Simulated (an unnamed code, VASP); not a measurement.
## Ta3N2: VASP beside the unnamed code

Contents of INCAR:

```
SYSTEM = Ta3N2
  PREC = Accurate
  ENCUT = 600
  EDIFF = 1E-6
  ISMEAR = 0
  SIGMA = 0.1
  LREAL = .FALSE.
  LASPH = .TRUE.
  NELM = 100
  ALGO = Normal
  ISIF = 3
  LWAVE = .FALSE.
  LCHARG = .FALSE.
  GGA = PE
  IBRION = 2
  NSW = 100
  EDIFFG = -0.01
```

The input KPOINTS:

```
Automatic mesh
0
G
  12 12 6
  0 0 0
```

File POSCAR:

```
Ta3N2
1.0
    2.9404600573      0.0000000000      0.0000000000
   -1.4702300287      2.5465131085      0.0000000000
    0.0000000000      0.0000000000      8.6147388230
Ta N
3 2
Direct
    0.0000000000      0.0000000000      0.3372365857
    0.0000000000      0.0000000000      0.6627634143
    0.0000000000      0.0000000000      0.0000000000
    0.6666666667      0.3333333333      0.8350342015
    0.6666666667      0.3333333333      0.1649657985
```

Input for the unnamed code:

```yaml
crystal:
  lattice:
    - [2.9404600573, 0.0, 0.0]
    - [-1.4702300287, 2.5465131085, 0.0]
    - [0.0, 0.0, 8.614738823]
  atoms:
    - { symbol: Ta, position: [0.0, 0.0, 0.3372365857] }
    - { symbol: Ta, position: [0.0, 0.0, 0.6627634143] }
    - { symbol: Ta, position: [0.0, 0.0, 0.0] }
    - { symbol: "N", position: [0.6666666667, 0.3333333333, 0.8350342015] }
    - { symbol: "N", position: [0.6666666667, 0.3333333333, 0.1649657985] }
basis:
  ecutwfc: 420
kpoints:
  mp_grid: { grid: [12, 12, 6] }
hamiltonian:
  xc: pbe
scf:
  occupations: { method: gaussian, width: 0.1 }
output:
  forces: true
  stress: true
  eigenvalues: true
  write_density: true
  write_potential: true
  elf: true
  volumetric_format: npy
relax:
  adjacent_minimum: "off"
  f_tol: 0.01
  max_steps: 80
  cell: { stress_tol: 0.05 }
```

Alike in both runs: task relaxation of cell and atoms; functional PBE; k mesh 12 × 12 × 6; occupations gaussian, width 0.1 eV; no spin polarisation.

|  | VASP | unnamed code |
| --- | --- | --- |
| version | VASP 6.6.1 | unnamed code |
| potentials or method | VASP PAW PBE potentials, release 64 (Ta_pv, N) | scalar-relativistic, plane waves, PAW |
| plane-wave cutoff (eV) | 600 | 420 |
| valence electrons in the cell | 43 | 49 |

|  | VASP | unnamed code | unnamed code less VASP |
| --- | --- | --- | --- |
| gap on the k mesh at the Fermi level, each at its own relaxed structure (eV) | none | none | - |
| relaxed volume (Å³/atom) | 12.91 | 12.89 | -0.016 |
| relaxed length of the cell vector where the two differ most in proportion (Å) | 2.945 | 2.944 | -0.0013 |

A gap of «none» marks a metal or a gap that the smearing closes. VASP's potentials hold 43 valence electrons a cell and the unnamed code's 49, so a difference there can come from the potentials and not from the codes.

Neither program's run includes spin-orbit coupling.

Run times:

- unnamed code: 149 s of wall time on 1 thread of an Arm Neoverse N1, started by `dft run input.yaml --threads 1 --pin off --max-ram 2560MiB --backend cpu --events-out ev --progress --plain --runs-dir out`.

Each run was timed once on a shared host, so it is rough. The unnamed code's time covers its whole relaxation, of 5 steps. The unnamed code was a development build. These times show the scale of the cost.
